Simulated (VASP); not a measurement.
# ZnSe (F-43m) in VASP: single point with PBEsol

Aim: the single point of ZnSe with PBEsol.

Program: VASP 6.6.1. These are calculated values, not measurements. Logs are shortened: lines on timing, memory, paths and dates and some standing lists are left out, and cuts for length are marked.

## (1) The cell of the first run

It takes space group F-43m (No. 216, cubic). The conventional cell has a = 5.633 Å, b = 5.633 Å, c = 5.633 Å, α = 90.00°, β = 90.00°, γ = 90.00°. Zn (site symmetry -43m) has 4 Se at 2.44 Å within 3.2 Å. Within 3.2 Å of Se (site symmetry -43m) lie 4 Zn at 2.44 Å.

## (2) Single point, PBEsol

File INCAR:

```
SYSTEM = ZnSe
PREC = Accurate ; ENCUT = 520
EDIFF = 1E-6 ; ISMEAR = -1
SIGMA = 0.05 ; LREAL = Auto
LASPH = .True. ; NELM = 60
ALGO = Normal ; ISIF = 2
LWAVE = .False. ; LCHARG = .False.
GGA = PS ; NBANDS = 646
ISYM = 0 ; NCORE = 2
```

File KPOINTS:

```
Automatic mesh
0
Gamma
  1 1 1
  0.25 0.25 0.25
```

File POSCAR:

```
ZnSe
1.0
    0.0000000000     11.2667460000     11.2667460000
   11.2667460000      0.0000000000     11.2667460000
   11.2667460000     11.2667460000      0.0000000000
Zn Se
64 64
Direct
    0.0000000000      0.0000000000      0.0000000000
    0.5000000000      0.0000000000      0.0000000000
    0.0000000000      0.5000000000      0.0000000000
    0.0000000000      0.0000000000      0.5000000000
    0.2500000000      0.2500000000      0.2500000000
    0.5000000000      0.5000000000      0.0000000000
[... 120 lines left out ...]
    0.0625000000      0.8125000000      0.8125000000
    0.5625000000      0.8125000000      0.8125000000
```

Potentials or basis: VASP PAW PBE potentials, release 64 (Zn, Se).

Command:

```bash
$ cat potpaw_PBE.64/Zn/POTCAR potpaw_PBE.64/Se/POTCAR > POTCAR
$ mpirun -np 8 vasp_std > vasp.out
```

OUTCAR:

```text
SYSTEM = ZnSe
   PREC = Accurate
   ENCUT = 520
   EDIFF = 1E-6
   ISMEAR = -1
   LREAL = Auto
   LASPH = .True.
   NELM = 60
   ISIF = 2
   GGA = PS
   ISYM = 0

 ion  position               nearest neighbor table
   1  0.000  0.000  0.000-  65 2.44  87 2.44 101 2.44 114 2.44
   2  0.500  0.000  0.000-  66 2.44  91 2.44 104 2.44 113 2.44
   3  0.000  0.500  0.000-  67 2.44  93 2.44  97 2.44 119 2.44
   4  0.000  0.000  0.500-  68 2.44  81 2.44 109 2.44 120 2.44
   5  0.250  0.250  0.250-  69 2.44  82 2.44  98 2.44 115 2.44
   6  0.500  0.500  0.000-  70 2.44  95 2.44  99 2.44 116 2.44
[... 120 lines left out ...]
 127  0.062  0.812  0.812-  63 2.44  23 2.44  37 2.44  15 2.44
 128  0.562  0.812  0.812-  64 2.44  27 2.44  40 2.44  16 2.44

IMPORTANT INFORMATION: All symmetrisations will be switched off!
NOSYMM: (Re-)initialisation of all symmetry stuff for point group C_1.

----------------------------------------------------------------------------------------

                                     Primitive cell

  volume of cell :    2860.3917

  direct lattice vectors                    reciprocal lattice vectors
     0.000000000 11.266746000 11.266746000    -0.044378386  0.044378386  0.044378386
    11.266746000  0.000000000 11.266746000     0.044378386 -0.044378386  0.044378386
    11.266746000 11.266746000  0.000000000     0.044378386  0.044378386 -0.044378386

  length of vectors
    15.933584997 15.933584997 15.933584997     0.076865619  0.076865619  0.076865619

  position of ions in fractional coordinates (direct lattice)
     0.000000000  0.000000000  0.000000000
     0.500000000  0.000000000  0.000000000
     0.000000000  0.500000000  0.000000000
     0.000000000  0.000000000  0.500000000
     0.250000000  0.250000000  0.250000000
     0.500000000  0.500000000  0.000000000
[... 120 lines left out ...]
     0.062500000  0.812500000  0.812500000
     0.562500000  0.812500000  0.812500000

  ion indices of the primitive-cell ions
   primitive index   ion index
                 1           1
                 2           2
                 3           3
                 4           4
                 5           5
                 6           6
[... 120 lines left out ...]
               127         127
               128         128

----------------------------------------------------------------------------------------

 KPOINTS: Automatic mesh

Automatic generation of k-mesh.
 Grid dimensions read from file:
 generate k-points for:    1    1    1
   k-points           NKPTS =      4   k-points in BZ     NKDIM =      4   number of bands    NBANDS=    648
   number of dos      NEDOS =    301   number of ions     NIONS =    128
   total plane-waves  NPLWV = ******
   dimension x,y,z NGX =   120 NGY =  120 NGZ =  120
   dimension x,y,z NGXF=   240 NGYF=  240 NGZF=  240
   ions per type =              64  64
   NGX,Y,Z   is equivalent  to a cutoff of  12.52, 12.52, 12.52 a.u.
   NGXF,Y,Z  is equivalent  to a cutoff of  25.04, 25.04, 25.04 a.u.
 SYSTEM =  ZnSe
   PREC   = accura    normal or accurate (medium, high low for compatibility)
   ISTART =      0    job   : 0-new  1-cont  2-samecut
   ICHARG =      2    charge: 1-file 2-atom 10-const
   ISPIN  =      1    spin polarized calculation?
   LNONCOLLINEAR =      F non collinear calculations
   LSORBIT =      F    spin-orbit coupling
   LASPH  =      T    aspherical Exc in radial PAW
   ENCUT  =  520.0 eV  38.22 Ry    6.18 a.u.  29.63 29.63 29.63*2*pi/ulx,y,z
   NELM   =     60;   NELMIN=  2; NELMDL= -5     # of ELM steps
   EDIFF  = 0.1E-05   stopping-criterion for ELM
   LREAL  =      T    real-space projection
   EDIFFG = 0.1E-04   stopping-criterion for IOM
   NSW    =      0    number of steps for IOM
   IBRION =     -1    ionic relax: 0-MD 1-quasi-New 2-CG
   NFREE  =      0    steps in history (QN), initial steepest desc. (CG)
   ISIF   =      2    stress and relaxation
   ISYM   =      0    0-nonsym 1-usesym 2-fastsym
   POTIM  = 0.5000    time-step for ionic-motion
   TEBEG  =    0.0;   TEEND  =   0.0 temperature during run
   PSTRESS=    0.0 pullay stress
   NELECT =    1152.0000    total number of electrons
   NUPDOWN=      -1.0000    fix difference up-down
   EMIN   =  10.00;   EMAX   =-10.00  energy-range for DOS
   EFERMI =   0.00;   METHOD = LEGACY
   ISMEAR =    -1;   SIGMA  =   0.05  broadening in eV -4-tet -1-fermi 0-gaus
   EFERMI_NEDOS =   21; number of points for ismear=-14 and -15
   IALGO  =     38    algorithm
   IMIX   =      4    mixing-type and parameters
     AMIX     =   0.40;   BMIX     =  1.00
     AMIX_MAG =   1.60;   BMIX_MAG =  1.00
  volume/ion in A,a.u.               =      22.35       150.80
  Fermi-wavevector in a.u.,A,eV,Ry     =   1.208975  2.284631 19.886540  1.461619
  Thomas-Fermi vector in A             =   2.344566
   LORBIT       =      0    0 simple, 1 ext, 2 COOP (PROOUT), +10 PAW based schemes
   GGA     = PS    functional components
   LHFCALC =     F    Hartree Fock is set to
   AEXX    =    0.0000 exact exchange contribution
   IVDW    =     0    specifies the selected vdW correction
   LEPSILON=     F    determine dielectric tensor
   LRPA    =     F    only Hartree local field effects (RPA)
 non-spin polarized calculation
  energy-cutoff  :      520.00
  volume of cell :     2860.39
 maximum number of plane-waves:     77046
 NGX is ok and might be reduce to   120

 number of electron    1151.9999849 magnetization

 Free energy of the ion-electron system (eV)
  ---------------------------------------------------
  ext. energy  EPLUGINS =         0.00000000
  ---------------------------------------------------
  free energy    TOTEN  =      -431.34630306 eV

  energy without entropy =     -431.34630285  energy(sigma->0) =     -431.34630295

 E-fermi :   2.4854     XC(G=0):  -9.6033

 val. band max:        1.6170821871   @ k =   0.2500   0.2500   0.2500
 cond. band min:       3.3189161226   @ k =   0.2500   0.2500   0.2500
 fundamental gap:      1.7018339355
 Fermi energy:         2.4854475857

 k-point     1 :       0.2500    0.2500    0.2500
  band No.  band energies     occupation
      1     -11.7166      2.00000
      2     -11.5161      2.00000
      3     -11.3961      2.00000
      4     -11.3961      2.00000
      5     -11.3961      2.00000
      6     -11.3287      2.00000
[... 580 lines left out ...]
    587       4.5830      0.00000
    588       4.5830      0.00000

 k-point     2 :       0.2500    0.0000    0.0000
  band No.  band energies     occupation
      1     -11.7166      2.00000
      2     -11.5161      2.00000
      3     -11.3961      2.00000
      4     -11.3961      2.00000
      5     -11.3961      2.00000
      6     -11.3287      2.00000
[... 580 lines left out ...]
    587       4.5830      0.00000
    588       4.5830      0.00000

 k-point     3 :       0.0000    0.0000   -0.2500
  band No.  band energies     occupation
      1     -11.7166      2.00000
      2     -11.5161      2.00000
      3     -11.3961      2.00000
      4     -11.3961      2.00000
      5     -11.3961      2.00000
      6     -11.3287      2.00000
[... 580 lines left out ...]
    587       4.5830      0.00000
    588       4.5830      0.00000

 k-point     4 :       0.0000    0.2500    0.0000
  band No.  band energies     occupation
      1     -11.7166      2.00000
      2     -11.5161      2.00000
      3     -11.3961      2.00000
      4     -11.3961      2.00000
      5     -11.3961      2.00000
      6     -11.3287      2.00000
[... 580 lines left out ...]
    587       4.5830      0.00000
    588       4.5830      0.00000
 [bands above 588 left out]

------------------------ aborting loop because EDIFF is reached ----------------------------------------

  FORCE on cell =-STRESS in cart. coord.  units (eV):
  Direction    XX          YY          ZZ          XY          YZ          ZX
  --------------------------------------------------------------------------------------
  -------------------------------------------------------------------------------------
  Total        9.1587426      9.1587653      9.1587626      0.0018799      0.0018790      0.0018769
  in kB        5.1300421      5.1300548      5.1300533      0.0010530      0.0010525      0.0010513
  external PRESSURE =       5.1300501 kB  Pullay stress =       0.0000000 kB

 VOLUME and BASIS-vectors are now :
 -----------------------------------------------------------------------------
  energy-cutoff  :      520.00
  volume of cell :     2860.39
      direct lattice vectors                 reciprocal lattice vectors
     0.000000000 11.266746000 11.266746000    -0.044378386  0.044378386  0.044378386
    11.266746000  0.000000000 11.266746000     0.044378386 -0.044378386  0.044378386
    11.266746000 11.266746000  0.000000000     0.044378386  0.044378386 -0.044378386

 POSITION                                       TOTAL-FORCE (eV/Angst)
 -----------------------------------------------------------------------------------
      0.00000      0.00000      0.00000         0.000000      0.000000      0.000004
      0.00000      5.63337      5.63337        -0.000001      0.000003     -0.000003
      5.63337      0.00000      5.63337        -0.000004     -0.000001      0.000003
      5.63337      5.63337      0.00000        -0.000004      0.000005      0.000002
      5.63337      5.63337      5.63337        -0.000001     -0.000004     -0.000004
      5.63337      5.63337     11.26675         0.000003      0.000003      0.000003
[... 120 lines left out ...]
     18.30846      9.85840      9.85840         0.000003      0.000004      0.000003
     18.30846     15.49178     15.49178         0.000002     -0.000009      0.000005
 -----------------------------------------------------------------------------------
    total drift:                                0.000179      0.000210      0.000198

  FREE ENERGIE OF THE ION-ELECTRON SYSTEM (eV)
  ---------------------------------------------------
  free  energy   TOTEN  =      -431.3463030561 eV

  energy  without entropy=     -431.3463028484  energy(sigma->0) =     -431.34630295
```

Run time: 60 min. Hardware: 8 MPI ranks of Intel Xeon 6975P-C (Granite Rapids), shared host; peak memory 1.1 GiB.

Results:

* Free energy: -431.3463 eV
* Pressure: 0.5 GPa
* Band gap on the k mesh: 1.70 eV

Caveat: the PAW data sets were made with another functional, which shifts forces and pressure a little; a shifted mesh leaves out Γ, where band edges can lie.
